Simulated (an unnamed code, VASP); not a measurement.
**Si2W in VASP and in the unnamed code**

Contents of INCAR:

```
SYSTEM = Si2W
PREC = Accurate
ENCUT = 520
EDIFF = 1E-6
ISMEAR = 0
SIGMA = 0.03
LREAL = .False.
LASPH = .True.
NELM = 100
ALGO = Normal
ISIF = 2
LWAVE = .False.
LCHARG = .False.
GGA = PE
NBANDS = 43
```

The input KPOINTS:

```
regular mesh
0
Gamma
  9 9 6
  0 0 0
```

File POSCAR:

```
Si2W
1.0
    4.6907127290      0.0000000000      0.0000000000
   -2.3453563645      4.0622763851      0.0000000000
    0.0000000000      0.0000000000      6.4323743652
Si W
6 3
Direct
    0.8238313095      0.6476626189      0.5000000000
    0.1761686905      0.8238313095      0.8333333333
    0.6476626189      0.8238313095      0.1666666667
    0.1761686905      0.3523373811      0.5000000000
    0.8238313095      0.1761686905      0.8333333333
    0.3523373811      0.1761686905      0.1666666667
    0.0000000000      0.5000000000      0.1666666667
    0.5000000000      0.5000000000      0.8333333333
    0.5000000000      0.0000000000      0.5000000000
```

Input for the unnamed code:

```yaml
crystal:
  lattice:
    - [4.690712729, 0.0, 0.0]
    - [-2.3453563645, 4.0622763851, 0.0]
    - [0.0, 0.0, 6.4323743652]
  atoms:
    - { symbol: Si, position: [0.8238313095, 0.6476626189, 0.5] }
    - { symbol: Si, position: [0.1761686905, 0.8238313095, 0.8333333333] }
    - { symbol: Si, position: [0.6476626189, 0.8238313095, 0.1666666667] }
    - { symbol: Si, position: [0.1761686905, 0.3523373811, 0.5] }
    - { symbol: Si, position: [0.8238313095, 0.1761686905, 0.8333333333] }
    - { symbol: Si, position: [0.3523373811, 0.1761686905, 0.1666666667] }
    - { symbol: W, position: [0.0, 0.5, 0.1666666667] }
    - { symbol: W, position: [0.5, 0.5, 0.8333333333] }
    - { symbol: W, position: [0.5, 0.0, 0.5] }
basis:
  ecutwfc: 420
kpoints:
  mp_grid: { grid: [9, 9, 6] }
hamiltonian:
  xc: pbe
  pseudopotentials: { kind: paw, paw: { folder: soft_1 } }
scf:
  occupations: { method: gaussian, width: 0.03 }
output:
  forces: true
  stress: true
  eigenvalues: true
```

Alike in both runs: task single point; functional PBE; k mesh 9 × 9 × 6; occupations gaussian, width 0.03 eV; no spin polarisation.

```csv
,VASP,unnamed code
version,VASP 6.6.1,unnamed code
potentials or method,"VASP PAW PBE potentials, release 64 (Si, W_sv)","scalar-relativistic, plane waves, PAW"
plane-wave cutoff (eV),520,420
valence electrons in the cell,66,66
```

The unnamed code gave:

| Item | Value |
| --- | --- |
| gap on the k mesh at the Fermi level (eV) | 0.20 |
| least direct gap on the mesh (eV) | 0.47 |
| pressure (GPa) | 3.5 |
| traceless stress, the component that is largest in VASP (GPa) | 9.56 |
| rms of the force components (eV/Å) | 0.700 |

Estimate VASP's values.

gap on the k mesh at the Fermi level (eV): 0.20; least direct gap on the mesh (eV): 0.47; pressure (GPa): 3.5; traceless stress, the component that is largest in VASP (GPa): 9.57; rms of the force components (eV/Å): 0.702.

Atom by atom the forces differ by 0.001 eV/Å (rms over components).

Spin-orbit coupling is off throughout.

Run times:

|  | VASP | unnamed code |
| --- | --- | --- |
| wall time | not given | 1.6 s |
| run on | 1 core | 4 threads |
| processor | Intel Xeon 6975P-C (Granite Rapids) | AMD EPYC 9R45 (Zen 5) |
| launch command | `mpirun -np 1 vasp_std > vasp.out` | `dft run input.yaml --threads 4 --pin off --max-ram 8192MiB --backend cpu --events-out ev --progress --plain --runs-dir out` |

Each time is that of a single run on a shared host, so it is rough. A run may also have computed things that aren't shown. The unnamed code was a development build.
